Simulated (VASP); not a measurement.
# TePt3W (Pm-3m) in VASP: single point with PBE

Aim: the single point of TePt3W with PBE.

Everything below comes from runs of VASP 6.6.1. Logs are shortened: lines on timing, memory, paths and dates and some standing lists are left out, and cuts for length are marked.

**1. The cell of the first run**

Symmetry: Pm-3m, No. 221, cubic system. The conventional cell has a = 4.877 Å, b = 4.877 Å, c = 4.877 Å, α = 90.00°, β = 90.00°, γ = 90.00°. Within 4.5 Å of Te (site symmetry m-3m) lie 12 Pt at 3.45 Å and 8 W at 4.22 Å. Pt (site symmetry 4/mmm) has 2 W at 2.44 Å within 3.2 Å. Within 3.2 Å of Pt (site symmetry 4/mmm) lie 2 W at 2.44 Å. W (site symmetry m-3m) has 6 Pt at 2.44 Å within 3.2 Å.

**2. Single point, PBE**

The input, INCAR:

```
SYSTEM = TePt3W
ALGO = Normal
EDIFF = 1E-6
ENCUT = 500
GGA = PE
GGA_COMPAT = .False.
ISIF = 2
ISMEAR = 0
LASPH = .True.
LCHARG = .False.
LREAL = .False.
LWAVE = .False.
NBANDS = 61
NELM = 120
PREC = Accurate
SIGMA = 0.2
```

The input, KPOINTS:

```
k-points
0
Gamma
  4 4 2
  0 0 0
```

The input, POSCAR:

```
TePt3W
1.0
   -4.8768218769      0.0000000000      0.0000000000
    0.0000000000      0.0000000000     -4.8768218769
    0.0000000000     -9.7536437538      0.0000000000
Te Pt W
2 6 2
Direct
    0.0000000000      1.0000000000      1.0000000000
    1.0000000000      1.0000000000      0.5000000000
    1.0000000000      0.5000000000      0.7500000000
    1.0000000000      0.5000000000      0.2500000000
    0.5000000000      0.5000000000      0.5000000000
    0.5000000000      0.5000000000      1.0000000000
    0.5000000000      1.0000000000      0.7500000000
    0.5000000000      1.0000000000      0.2500000000
    0.5000000000      0.5000000000      0.7500000000
    0.5000000000      0.5000000000      0.2500000000
```

Potentials or basis: VASP PAW PBE potentials, release 64 (Te, Pt, W_sv).

Launch:

```bash
cat potpaw_PBE.64/Te/POTCAR potpaw_PBE.64/Pt/POTCAR potpaw_PBE.64/W_sv/POTCAR > POTCAR
mpirun -np 1 vasp_std > vasp.out
```

OUTCAR:

```text
SYSTEM = TePt3W
   EDIFF = 1E-6
   ENCUT = 500
   GGA = PE
   ISIF = 2
   ISMEAR = 0
   LASPH = .True.
   LREAL = .False.
   NELM = 120
   PREC = Accurate

 ion  position               nearest neighbor table
   1  0.000  0.000  0.000-   3 3.45   4 3.45   6 3.45   7 3.45   8 3.45   3 3.45   4 3.45   6 3.45
                             6 3.45   7 3.45   8 3.45   6 3.45
   2  0.000  0.000  0.500-   3 3.45   4 3.45   5 3.45   7 3.45   8 3.45   3 3.45   4 3.45   5 3.45
                             5 3.45   7 3.45   8 3.45   5 3.45
   3  0.000  0.500  0.750-   9 2.44   9 2.44   5 3.45   6 3.45   7 3.45   1 3.45   1 3.45   2 3.45
                             7 3.45   5 3.45   6 3.45   7 3.45   2 3.45   7 3.45
   4  0.000  0.500  0.250-  10 2.44  10 2.44   5 3.45   6 3.45   8 3.45   1 3.45   1 3.45   2 3.45
                             8 3.45   5 3.45   6 3.45   8 3.45   2 3.45   8 3.45
   5  0.500  0.500  0.500-   9 2.44  10 2.44   4 3.45   7 3.45   8 3.45   2 3.45   3 3.45   2 3.45
                             7 3.45   8 3.45   2 3.45   3 3.45   4 3.45   2 3.45
   6  0.500  0.500  0.000-   9 2.44  10 2.44   4 3.45   7 3.45   8 3.45   1 3.45   3 3.45   1 3.45
                             7 3.45   8 3.45   1 3.45   3 3.45   4 3.45   1 3.45
   7  0.500  0.000  0.750-   9 2.44   9 2.44   3 3.45   5 3.45   6 3.45   1 3.45   3 3.45   5 3.45
                             6 3.45   2 3.45   1 3.45   2 3.45   3 3.45   3 3.45
   8  0.500  0.000  0.250-  10 2.44  10 2.44   4 3.45   5 3.45   6 3.45   1 3.45   4 3.45   5 3.45
                             6 3.45   2 3.45   1 3.45   2 3.45   4 3.45   4 3.45
   9  0.500  0.500  0.750-   3 2.44   5 2.44   6 2.44   7 2.44   7 2.44   3 2.44
  10  0.500  0.500  0.250-   4 2.44   5 2.44   6 2.44   8 2.44   8 2.44   4 2.44

  LATTYP: Found a simple tetragonal cell.
 ALAT       =     4.8768218769
 C/A-ratio  =     2.0000000000

  Lattice vectors:

 A1 = (  -4.8768218769,   0.0000000000,   0.0000000000)
 A2 = (   0.0000000000,   0.0000000000,  -4.8768218769)
 A3 = (   0.0000000000,  -9.7536437538,   0.0000000000)

Analysis of symmetry for initial positions (statically):
=====================================================================
 Subroutine PRICEL returns following result:

  LATTYP: Found a simple cubic cell.
 ALAT       =     4.8768218769

  Lattice vectors:

 A1 = (  -4.8768218769,   0.0000000000,   0.0000000000)
 A2 = (   0.0000000000,   0.0000000000,  -4.8768218769)
 A3 = (   0.0000000000,  -4.8768218769,   0.0000000000)

   2 primitive cells build up your supercell.

 Routine SETGRP: Setting up the symmetry group for a
 simple tetragonal supercell.

 Subroutine GETGRP returns: Found 16 space group operations
 (whereof 16 operations were pure point group operations)
 out of a pool of 16 trial point group operations.

The static configuration has the point symmetry D_4h.

Analysis of symmetry for dynamics (positions and initial velocities):
=====================================================================
 Subroutine PRICEL returns following result:

  LATTYP: Found a simple cubic cell.
 ALAT       =     4.8768218769

  Lattice vectors:

 A1 = (  -4.8768218769,   0.0000000000,   0.0000000000)
 A2 = (   0.0000000000,   0.0000000000,  -4.8768218769)
 A3 = (   0.0000000000,  -4.8768218769,   0.0000000000)

   2 primitive cells build up your supercell.

 Routine SETGRP: Setting up the symmetry group for a
 simple tetragonal supercell.

 Subroutine GETGRP returns: Found 16 space group operations
 (whereof 16 operations were pure point group operations)
 out of a pool of 16 trial point group operations.

The dynamic configuration has the point symmetry D_4h.

 Subroutine INISYM returns: Found 16 space group operations
 (whereof 16 operations are pure point group operations),
 and found     2 'primitive' translations

----------------------------------------------------------------------------------------

                                     Primitive cell

  volume of cell :     115.9874

  direct lattice vectors                    reciprocal lattice vectors
    -4.876821877  0.000000000  0.000000000    -0.205051574  0.000000000  0.000000000
     0.000000000  0.000000000 -4.876821877     0.000000000  0.000000000 -0.205051574
     0.000000000 -4.876821877  0.000000000     0.000000000 -0.205051574  0.000000000

  length of vectors
[... 28 lines left out ...]
    -0.051262893  0.000000000  0.000000000     0.250000000  0.000000000  0.000000000
     0.000000000  0.000000000 -0.051262893     0.000000000  0.250000000  0.000000000
     0.000000000 -0.051262893  0.000000000     0.000000000  0.000000000  0.500000000

  Length of vectors
     0.051262893  0.051262893  0.051262893

  Shift w.r.t. Gamma in fractional coordinates (k-lattice)
     0.000000000  0.000000000  0.000000000

 Subroutine IBZKPT returns following result:
 ===========================================

 Found     12 irreducible k-points:

 Following reciprocal coordinates:
            Coordinates               Weight
  0.000000  0.000000  0.000000      1.000000
  0.250000  0.000000  0.000000      4.000000
  0.500000  0.000000  0.000000      2.000000
  0.250000  0.250000  0.000000      4.000000
  0.500000  0.250000  0.000000      4.000000
  0.500000  0.500000  0.000000      1.000000
  0.000000  0.000000  0.500000      1.000000
  0.250000  0.000000  0.500000      4.000000
  0.500000  0.000000  0.500000      2.000000
  0.250000  0.250000  0.500000      4.000000
  0.500000  0.250000  0.500000      4.000000
  0.500000  0.500000  0.500000      1.000000
   k-points           NKPTS =     12   k-points in BZ     NKDIM =     12   number of bands    NBANDS=     61
   number of dos      NEDOS =    301   number of ions     NIONS =     10
   total plane-waves  NPLWV =  93312
   dimension x,y,z NGX =    36 NGY =   36 NGZ =   72
   dimension x,y,z NGXF=    72 NGYF=   72 NGZF=  144
   ions per type =               2   6   2
   NGX,Y,Z   is equivalent  to a cutoff of  12.27, 12.27, 12.27 a.u.
   NGXF,Y,Z  is equivalent  to a cutoff of  24.54, 24.54, 24.54 a.u.
 SYSTEM =  TePt3W
   PREC   = accura    normal or accurate (medium, high low for compatibility)
   ISTART =      0    job   : 0-new  1-cont  2-samecut
   ICHARG =      2    charge: 1-file 2-atom 10-const
   ISPIN  =      1    spin polarized calculation?
   LNONCOLLINEAR =      F non collinear calculations
   LSORBIT =      F    spin-orbit coupling
   LASPH  =      T    aspherical Exc in radial PAW
   ENCUT  =  500.0 eV  36.75 Ry    6.06 a.u.   8.89  8.89 17.78*2*pi/ulx,y,z
   NELM   =    120;   NELMIN=  2; NELMDL= -5     # of ELM steps
   EDIFF  = 0.1E-05   stopping-criterion for ELM
   LREAL  =      F    real-space projection
   EDIFFG = 0.1E-04   stopping-criterion for IOM
   NSW    =      0    number of steps for IOM
   IBRION =     -1    ionic relax: 0-MD 1-quasi-New 2-CG
   NFREE  =      0    steps in history (QN), initial steepest desc. (CG)
   ISIF   =      2    stress and relaxation
   ISYM   =      2    0-nonsym 1-usesym 2-fastsym
   POTIM  = 0.5000    time-step for ionic-motion
   TEBEG  =    0.0;   TEEND  =   0.0 temperature during run
   PSTRESS=    0.0 pullay stress
   NELECT =     100.0000    total number of electrons
   NUPDOWN=      -1.0000    fix difference up-down
   EMIN   =  10.00;   EMAX   =-10.00  energy-range for DOS
   EFERMI =   0.00;   METHOD = LEGACY
   ISMEAR =     0;   SIGMA  =   0.20  broadening in eV -4-tet -1-fermi 0-gaus
   EFERMI_NEDOS =   21; number of points for ismear=-14 and -15
   IALGO  =     38    algorithm
   IMIX   =      4    mixing-type and parameters
     AMIX     =   0.40;   BMIX     =  1.00
     AMIX_MAG =   1.60;   BMIX_MAG =  1.00
  volume/ion in A,a.u.               =      23.20       156.54
  Fermi-wavevector in a.u.,A,eV,Ry     =   1.236691  2.337008 20.808820  1.529405
  Thomas-Fermi vector in A             =   2.371289
   LORBIT       =      0    0 simple, 1 ext, 2 COOP (PROOUT), +10 PAW based schemes
   GGA     = PE    functional components
   LHFCALC =     F    Hartree Fock is set to
   AEXX    =    0.0000 exact exchange contribution
   IVDW    =     0    specifies the selected vdW correction
   LEPSILON=     F    determine dielectric tensor
   LRPA    =     F    only Hartree local field effects (RPA)
 non-spin polarized calculation
 Gauss-broadening in eV      SIGMA  =   0.20
  energy-cutoff  :      500.00
  volume of cell :      231.97
 maximum number of plane-waves:      5984
 NGX is ok and might be reduce to    36

 number of electron     100.0000000 magnetization

 number of electron      99.9999983 magnetization

 Free energy of the ion-electron system (eV)
  ---------------------------------------------------
  ext. energy  EPLUGINS =         0.00000000
  ---------------------------------------------------
  free energy    TOTEN  =       -58.42625043 eV

  energy without entropy =      -58.24500034  energy(sigma->0) =      -58.33562539

 E-fermi :   6.6840     XC(G=0): -10.9314

 val. band max:        6.6675886491   @ k =   0.5000   0.0000   0.5000
 cond. band min:       6.7084325786   @ k =   0.5000   0.5000   0.5000
 fundamental gap:      0.0408439295
 Fermi energy:         6.6840462577

 k-point     1 :       0.0000    0.0000    0.0000
  band No.  band energies     occupation
      1     -67.7437      2.00000
      2     -67.7414      2.00000
      3     -32.0645      2.00000
      4     -32.0097      2.00000
      5     -32.0097      2.00000
      6     -32.0086      2.00000
[... 757 lines left out ...]
     60       7.3569      0.00000
     61       7.3569      0.00000

------------------------ aborting loop because EDIFF is reached ----------------------------------------

  FORCE on cell =-STRESS in cart. coord.  units (eV):
  Direction    XX          YY          ZZ          XY          YZ          ZX
  --------------------------------------------------------------------------------------
  -------------------------------------------------------------------------------------
  Total       -0.0151708     -0.0151761     -0.0151708      0.0000000      0.0000000      0.0000000
  in kB       -0.1047800     -0.1048168     -0.1047800      0.0000000      0.0000000      0.0000000
  external PRESSURE =      -0.1047923 kB  Pullay stress =       0.0000000 kB

 VOLUME and BASIS-vectors are now :
 -----------------------------------------------------------------------------
  energy-cutoff  :      500.00
  volume of cell :      231.97
      direct lattice vectors                 reciprocal lattice vectors
    -4.876821877  0.000000000  0.000000000    -0.205051574  0.000000000  0.000000000
     0.000000000  0.000000000 -4.876821877     0.000000000  0.000000000 -0.205051574
     0.000000000 -9.753643754  0.000000000     0.000000000 -0.102525787  0.000000000

 POSITION                                       TOTAL-FORCE (eV/Angst)
 -----------------------------------------------------------------------------------
      0.00000      0.00000      0.00000        -0.000000     -0.000000      0.000000
      0.00000     -4.87682      0.00000        -0.000000     -0.000000      0.000000
      0.00000     -7.31523     -2.43841        -0.000000     -0.000000      0.000000
      0.00000     -2.43841     -2.43841        -0.000000     -0.000000      0.000000
     -2.43841     -4.87682     -2.43841        -0.000000     -0.000000      0.000000
     -2.43841      0.00000     -2.43841        -0.000000     -0.000000     -0.000000
     -2.43841     -7.31523      0.00000        -0.000000     -0.000000      0.000000
     -2.43841     -2.43841      0.00000        -0.000000     -0.000000      0.000000
     -2.43841     -7.31523     -2.43841         0.000000      0.000000     -0.000000
     -2.43841     -2.43841     -2.43841         0.000000      0.000000     -0.000000
 -----------------------------------------------------------------------------------
    total drift:                               -0.000000     -0.000000     -0.000000

  FREE ENERGIE OF THE ION-ELECTRON SYSTEM (eV)
  ---------------------------------------------------
  free  energy   TOTEN  =       -58.4262504347 eV

  energy  without entropy=      -58.2450003383  energy(sigma->0) =      -58.33562539
```

Run time: 3.3 min. Hardware: 1 thread of Intel Xeon 8481C, shared host; peak memory 0.37 GiB.

Results:

| Property | Result |
| --- | --- |
| Free energy | -58.4263 eV |
| Pressure | 0.0 GPa |
| Band gap on the k mesh | zero (bands 50 and 51 overlap by 1.15 eV) |

Levels at points of the mesh, in eV from the Fermi level:
| k point | band 48 | band 49 | band 50 | band 51 | band 52 | band 53 |
| --- | --- | --- | --- | --- | --- | --- |
| (0.00, 0.00, 0.00) | -0.15 | -0.15 | 0.10 | 0.28 | 0.28 | 1.67 |
| (0.50, 0.00, 0.00) | -0.54 | -0.38 | -0.15 | -0.15 | 0.10 | 0.59 |
| (0.50, 0.50, 0.00) | -1.26 | -1.03 | -1.03 | -0.69 | -0.38 | -0.31 |
| (0.00, 0.00, 0.50) | -0.92 | 0.19 | 0.19 | 0.85 | 0.85 | 1.73 |
| (0.50, 0.00, 0.50) | -0.40 | -0.02 | -0.02 | 0.18 | 0.18 | 0.79 |
| (0.50, 0.50, 0.50) | -1.40 | -0.81 | -0.81 | -0.61 | -0.61 | 0.02 |

Caveat: spin-orbit coupling is left out, which moves the levels of the heavy elements.

The gap in the log of VASP goes by the Fermi energy; the results here count the filled bands.